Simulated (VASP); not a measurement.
# Ni (Fmmm) in VASP: notebook

Ni is run at these levels: PBE; tasks: single point.

Program: VASP 6.6.1. These are calculated values, not measurements. Logs are shortened: lines on timing, memory, paths and dates and some standing lists are left out, and cuts for length are marked.

## (1) The cell of the first run

Symmetry: Fmmm, No. 69, orthorhombic system. Conventional cell: a = 2.955 Å, b = 3.729 Å, c = 3.870 Å, α = 90.00°, β = 90.00°, γ = 90.00°. Within 3.1 Å of Ni (site symmetry mmm) lie 14 Ni at 2.38 to 2.96 Å.

## (2) Single point, PBE, collinear spin, ferromagnetic start

Contents of INCAR:

```
SYSTEM = Ni
PREC = Accurate
ENCUT = 520
EDIFF = 1E-7
ISMEAR = 0
SIGMA = 0.15
LREAL = .False.
LASPH = .True.
NELM = 150
ALGO = Normal
ISIF = 2
LWAVE = .False.
LCHARG = .False.
ISPIN = 2
MAGMOM = 0.75
LORBIT = 11
LMAXMIX = 4
GGA = PE
NBANDS = 15
```

Contents of KPOINTS:

```
regular mesh
0
Gamma
  22 22 22
  0 0 0
```

Contents of POSCAR:

```
Ni
1.0
    0.0000000000      1.8645896289      1.9349515017
    1.4775993285      0.0000000000      1.9349515017
    1.4775993285      1.8645896289      0.0000000000
Ni
1
Direct
    0.0000000000      0.0000000000      0.0000000000
```

Potentials or basis: VASP PAW PBE potentials, release 64 (Ni).

The run is started by

```sh
$ cat potpaw_PBE.64/Ni/POTCAR > POTCAR
$ mpirun -np 1 vasp_std > vasp.out
```

OUTCAR:

```text
SYSTEM = Ni
   PREC = Accurate
   ENCUT = 520
   EDIFF = 1E-7
   ISMEAR = 0
   LREAL = .False.
   LASPH = .True.
   NELM = 150
   ISIF = 2
   ISPIN = 2
   LORBIT = 11
   GGA = PE

 ion  position               nearest neighbor table
   1  0.000  0.000  0.000-

  LATTYP: Found a face centered orthorhombic cell.
 ALAT       =     2.9551986570
 B/A-ratio  =     1.2619047620
 C/A-ratio  =     1.3095238096

  Lattice vectors:

 A1 = (   0.0000000000,   1.8645896289,   1.9349515017)
 A2 = (   1.4775993285,   0.0000000000,   1.9349515017)
 A3 = (   1.4775993285,   1.8645896289,   0.0000000000)

Analysis of symmetry for initial positions (statically):
=====================================================================
 Subroutine PRICEL returns:
 Original cell was already a primitive cell.

 Routine SETGRP: Setting up the symmetry group for a
 face centered orthorhombic supercell.

 Subroutine GETGRP returns: Found  8 space group operations
 (whereof  8 operations were pure point group operations)
 out of a pool of  8 trial point group operations.

The static configuration has the point symmetry D_2h.

Analysis of symmetry for dynamics (positions and initial velocities):
=====================================================================
 Subroutine PRICEL returns:
 Original cell was already a primitive cell.

 Routine SETGRP: Setting up the symmetry group for a
 face centered orthorhombic supercell.

 Subroutine GETGRP returns: Found  8 space group operations
 (whereof  8 operations were pure point group operations)
 out of a pool of  8 trial point group operations.

The dynamic configuration has the point symmetry D_2h.

Analysis of structural, dynamic, and magnetic symmetry:
=====================================================================
 Subroutine PRICEL returns:
 Original cell was already a primitive cell.

 Routine SETGRP: Setting up the symmetry group for a
 face centered orthorhombic supercell.

 Subroutine GETGRP returns: Found  8 space group operations
 (whereof  8 operations were pure point group operations)
 out of a pool of  8 trial point group operations.

The overall configuration has the point symmetry D_2h.

 Subroutine INISYM returns: Found  8 space group operations
 (whereof  8 operations are pure point group operations),
 and found     1 'primitive' translations

----------------------------------------------------------------------------------------

                                     Primitive cell

  volume of cell :      10.6620

  direct lattice vectors                    reciprocal lattice vectors
     0.000000000  1.864589629  1.934951502    -0.338386727  0.268155519  0.258404409
     1.477599328  0.000000000  1.934951502     0.338386727 -0.268155519  0.258404409
     1.477599328  1.864589629  0.000000000     0.338386727  0.268155519 -0.258404409

  length of vectors
     2.687141939  2.434612308  2.379074244     0.503175713  0.503175713  0.503175713

  position of ions in fractional coordinates (direct lattice)
     0.000000000  0.000000000  0.000000000

  ion indices of the primitive-cell ions
   primitive index   ion index
                 1           1

----------------------------------------------------------------------------------------

 KPOINTS: regular mesh

Automatic generation of k-mesh.
 Grid dimensions read from file:
 generate k-points for:   22   22   22

 Generating k-lattice:

  Cartesian coordinates                     Fractional coordinates (reciprocal lattice)
    -0.015381215  0.012188887  0.011745655     0.045454545  0.000000000  0.000000000
     0.015381215 -0.012188887  0.011745655     0.000000000  0.045454545 -0.000000000
     0.015381215  0.012188887 -0.011745655     0.000000000 -0.000000000  0.045454545

  Length of vectors
     0.022871623  0.022871623  0.022871623

  Shift w.r.t. Gamma in fractional coordinates (k-lattice)
     0.000000000  0.000000000  0.000000000

 Subroutine IBZKPT returns following result:
 ===========================================

 Found   1530 irreducible k-points:

 Following reciprocal coordinates:
            Coordinates               Weight
  0.000000  0.000000  0.000000      1.000000
  0.045455  0.000000  0.000000      8.000000
  0.090909  0.000000  0.000000      8.000000
  0.136364  0.000000  0.000000      8.000000
  0.181818  0.000000  0.000000      8.000000
  0.227273  0.000000  0.000000      8.000000
[... 16 lines left out ...]
  0.500000  0.045455  0.000000      8.000000
 -0.454545  0.045455 -0.000000      8.000000
 [... further k-points ...]
   k-points           NKPTS =   1530   k-points in BZ     NKDIM =   1530   number of bands    NBANDS=     15
   number of dos      NEDOS =    301   number of ions     NIONS =      1
   total plane-waves  NPLWV =   6480
   dimension x,y,z NGX =    20 NGY =   18 NGZ =   18
   dimension x,y,z NGXF=    40 NGYF=   36 NGZF=   36
   ions per type =               1
   NGX,Y,Z   is equivalent  to a cutoff of  12.37, 12.29, 12.58 a.u.
   NGXF,Y,Z  is equivalent  to a cutoff of  24.75, 24.58, 25.16 a.u.
 SYSTEM =  Ni
   PREC   = accura    normal or accurate (medium, high low for compatibility)
   ISTART =      0    job   : 0-new  1-cont  2-samecut
   ICHARG =      2    charge: 1-file 2-atom 10-const
   ISPIN  =      2    spin polarized calculation?
   LNONCOLLINEAR =      F non collinear calculations
   LSORBIT =      F    spin-orbit coupling
   LASPH  =      T    aspherical Exc in radial PAW
   ENCUT  =  520.0 eV  38.22 Ry    6.18 a.u.   5.00  4.53  4.42*2*pi/ulx,y,z
   NELM   =    150;   NELMIN=  2; NELMDL= -5     # of ELM steps
   EDIFF  = 0.1E-06   stopping-criterion for ELM
   LREAL  =      F    real-space projection
   EDIFFG = 0.1E-05   stopping-criterion for IOM
   NSW    =      0    number of steps for IOM
   IBRION =     -1    ionic relax: 0-MD 1-quasi-New 2-CG
   NFREE  =      0    steps in history (QN), initial steepest desc. (CG)
   ISIF   =      2    stress and relaxation
   ISYM   =      2    0-nonsym 1-usesym 2-fastsym
   POTIM  = 0.5000    time-step for ionic-motion
   TEBEG  =    0.0;   TEEND  =   0.0 temperature during run
   PSTRESS=    0.0 pullay stress
   NELECT =      10.0000    total number of electrons
   NUPDOWN=      -1.0000    fix difference up-down
   EMIN   =  10.00;   EMAX   =-10.00  energy-range for DOS
   EFERMI =   0.00;   METHOD = LEGACY
   ISMEAR =     0;   SIGMA  =   0.15  broadening in eV -4-tet -1-fermi 0-gaus
   EFERMI_NEDOS =   21; number of points for ismear=-14 and -15
   IALGO  =     38    algorithm
   IMIX   =      4    mixing-type and parameters
     AMIX     =   0.40;   BMIX     =  1.00
     AMIX_MAG =   1.60;   BMIX_MAG =  1.00
  volume/ion in A,a.u.               =      10.66        71.95
  Fermi-wavevector in a.u.,A,eV,Ry     =   1.602488  3.028263 34.939329  2.567968
  Thomas-Fermi vector in A             =   2.699301
   LORBIT       =     11    0 simple, 1 ext, 2 COOP (PROOUT), +10 PAW based schemes
   GGA     = PE    functional components
   LHFCALC =     F    Hartree Fock is set to
   AEXX    =    0.0000 exact exchange contribution
   IVDW    =     0    specifies the selected vdW correction
   LEPSILON=     F    determine dielectric tensor
   LRPA    =     F    only Hartree local field effects (RPA)
 spin polarized calculation
 Gauss-broadening in eV      SIGMA  =   0.15
  energy-cutoff  :      520.00
  volume of cell :       10.66
 maximum number of plane-waves:       299
   NGX =  9   NGY =  9   NGZ =  9

 number of electron      10.0000000 magnetization       0.7500000

 number of electron       9.9999996 magnetization       0.5527727

 Free energy of the ion-electron system (eV)
  ---------------------------------------------------
  ext. energy  EPLUGINS =         0.00000000
  ---------------------------------------------------
  free energy    TOTEN  =        -5.38801373 eV

  energy without entropy =       -5.36933872  energy(sigma->0) =       -5.37867623

 E-fermi :   9.5617     XC(G=0): -13.3702

 val. band max:        9.5614896075   @ k =   0.5000   0.0000   0.2273
 cond. band min:       9.5624405723   @ k =  -0.2727   0.2273   0.0909
 fundamental gap:      0.0009509647
 Fermi energy:         9.5617222986

 spin component 1

 k-point     1 :       0.0000    0.0000    0.0000
  band No.  band energies     occupation
      1       0.5132      1.00000
      2       6.9214      1.00000
      3       7.2152      1.00000
      4       7.5232      1.00000
      5       8.2898      1.00000
      6       8.8556      1.00000
      7      34.9355      0.00000
      8      36.3812      0.00000
      9      37.0483      0.00000
     10      40.6121      0.00000
     11      40.6123      0.00000
     12      41.7952      0.00000
     13      41.9745      0.00000
     14      42.1853      0.00000
     15      42.7789      0.00000

 k-point     2 :       0.0455    0.0000    0.0000
  band No.  band energies     occupation
      1       0.5979      1.00000
      2       6.9308      1.00000
      3       7.2192      1.00000
      4       7.5303      1.00000
      5       8.2788      1.00000
      6       8.8452      1.00000
      7      34.5543      0.00000
      8      36.0164      0.00000
      9      36.7225      0.00000
     10      39.5941      0.00000
     11      40.5410      0.00000
     12      41.3744      0.00000
     13      41.9490      0.00000
     14      43.4300      0.00000
     15      43.6364      0.00000
[... 365 lines left out ...]
      3       8.2292      1.00000
      4       8.6794      1.00000
      5       9.0940      0.99999
      6      10.0570      0.00000
      7      16.0054      0.00000
      8      28.6603      0.00000
      9      31.1954      0.00000
     10      35.0676      0.00000
     11      38.4811      0.00000
     12      42.5799      0.00000
     13      48.8581      0.00000
     14      51.3955      0.00000
     15      54.9143      0.00000

 k-point    24 :      -0.4545    0.0455   -0.0000
  band No.  band energies     occupation
      1       4.8332      1.00000
      2       6.4762      1.00000
      3       8.2500      1.00000
      4       8.6300      1.00000
      5       9.0805      1.00000
      6      10.0734      0.00000
      7      16.0341      0.00000
      8      28.6178      0.00000
      9      31.2453      0.00000
     10      35.0918      0.00000
     11      38.5254      0.00000
     12      42.9552      0.00000
     13      48.1873      0.00000
     14      50.9736      0.00000
     15      55.2455      0.00000

 [... further k-points ...]

 spin component 2

 k-point     1 :       0.0000    0.0000    0.0000
  band No.  band energies     occupation
      1       0.4954      1.00000
      2       7.5964      1.00000
      3       7.9096      1.00000
      4       8.1272      1.00000
      5       8.8517      1.00000
      6       9.3159      0.98975
      7      34.8211      0.00000
      8      36.2807      0.00000
      9      36.9754      0.00000
     10      40.5783      0.00000
     11      40.7261      0.00000
     12      41.7159      0.00000
     13      42.1194      0.00000
     14      42.3460      0.00000
     15      42.9944      0.00000

 k-point     2 :       0.0455    0.0000    0.0000
  band No.  band energies     occupation
      1       0.5802      1.00000
      2       7.6053      1.00000
      3       7.9124      1.00000
      4       8.1350      1.00000
      5       8.8400      1.00000
      6       9.3052      0.99221
      7      34.4619      0.00000
      8      35.9294      0.00000
      9      36.6627      0.00000
     10      39.6725      0.00000
     11      40.5797      0.00000
     12      41.4207      0.00000
     13      42.0426      0.00000
     14      43.5183      0.00000
     15      43.7604      0.00000
[... 365 lines left out ...]
      3       8.7097      1.00000
      4       9.1000      0.99999
      5       9.5699      0.46914
      6      10.4756      0.00000
      7      16.3608      0.00000
      8      28.6554      0.00000
      9      31.2524      0.00000
     10      35.1501      0.00000
     11      38.5560      0.00000
     12      42.5915      0.00000
     13      48.8550      0.00000
     14      51.4887      0.00000
     15      55.9275      0.00000

 k-point    24 :      -0.4545    0.0455   -0.0000
  band No.  band energies     occupation
      1       5.2010      1.00000
      2       7.0668      1.00000
      3       8.7623      1.00000
      4       8.9957      1.00000
      5       9.5759      0.44701
      6      10.4974      0.00000
      7      16.3877      0.00000
      8      28.6168      0.00000
      9      31.2972      0.00000
     10      35.1755      0.00000
     11      38.6028      0.00000
     12      42.9557      0.00000
     13      48.1871      0.00000
     14      51.1149      0.00000
     15      56.2859      0.00000

 [... further k-points ...]

------------------------ aborting loop because EDIFF is reached ----------------------------------------

  FORCE on cell =-STRESS in cart. coord.  units (eV):
  Direction    XX          YY          ZZ          XY          YZ          ZX
  --------------------------------------------------------------------------------------
  -------------------------------------------------------------------------------------
  Total        0.7259289      0.5858970     -0.0951308     -0.0000000      0.0000000      0.0000000
  in kB      109.0848940     88.0423917    -14.2952441     -0.0000000      0.0000000      0.0000000
  external PRESSURE =      60.9440139 kB  Pullay stress =       0.0000000 kB

 VOLUME and BASIS-vectors are now :
 -----------------------------------------------------------------------------
  energy-cutoff  :      520.00
  volume of cell :       10.66
      direct lattice vectors                 reciprocal lattice vectors
     0.000000000  1.864589629  1.934951502    -0.338386727  0.268155519  0.258404409
     1.477599328  0.000000000  1.934951502     0.338386727 -0.268155519  0.258404409
     1.477599328  1.864589629  0.000000000     0.338386727  0.268155519 -0.258404409

 POSITION                                       TOTAL-FORCE (eV/Angst)
 -----------------------------------------------------------------------------------
      0.00000      0.00000      0.00000         0.000000      0.000000      0.000000
 -----------------------------------------------------------------------------------
    total drift:                                0.000000     -0.000000     -0.000000

  FREE ENERGIE OF THE ION-ELECTRON SYSTEM (eV)
  ---------------------------------------------------
  free  energy   TOTEN  =        -5.3880137343 eV

  energy  without entropy=       -5.3693387181  energy(sigma->0) =       -5.37867623

 total charge

# of ion       s       p       d       tot
------------------------------------------
    1        0.502   0.509   8.341   9.352

 magnetization (x)

# of ion       s       p       d       tot
------------------------------------------
    1       -0.005  -0.019   0.584   0.560
```

Wall time 13 min (1 thread of Intel Xeon 8259CL, shared host); peak memory 0.45 GiB.

What came out:

```
Free energy                                           : -5.3880 eV
Pressure                                              : 6.1 GPa
Net moment                                            : 0.55 μB per cell
Site moments                                          : Ni +0.56 μB
Valence electrons inside the program's atomic spheres : Ni 9.35
```

Stress tensor (GPa, compression positive):
```
10.91  0.00  0.00
 0.00  8.80  0.00
 0.00  0.00 -1.43
```

Levels at points of the mesh, in eV from the Fermi level:
Spin up:
```tsv
k point	band 3	band 4	band 5	band 6	band 7	band 8
(0.00, 0.00, 0.00)	-2.35	-2.04	-1.27	-0.71	25.37	26.82
(0.50, 0.00, 0.00)	-1.32	-0.72	-0.12	0.01	6.30	19.80
(0.50, 0.50, 0.00)	-0.61	-0.61	-0.11	0.45	6.93	18.19
(0.50, 0.00, 0.50)	-0.75	-0.72	0.03	1.15	7.83	17.46
(0.00, 0.50, 0.50)	-0.38	-0.35	-0.15	7.48	11.19	11.27
```
Spin down:
```
           k point  band 3  band 4  band 5  band 6  band 7  band 8
(0.00, 0.00, 0.00)   -1.65   -1.43   -0.71   -0.25   25.26   26.72
(0.50, 0.00, 0.00)   -0.79   -0.16   -0.03    0.61    6.67   19.76
(0.50, 0.50, 0.00)   -0.09   -0.01    0.41    0.68    7.23   18.15
(0.50, 0.00, 0.50)   -0.20   -0.16    0.82    1.12    8.11   17.41
(0.00, 0.50, 0.50)    0.31    0.40    0.63    7.50   11.23   11.29
```

Caveat: the cell differs from its parent crystal (strain +e along x and -e along y -0.1100, strain +e along z and -e/2 along x and y +0.1000); the stress differs along the axes, from -1 to 11 GPa.

(Continued in part 2 of 2.)
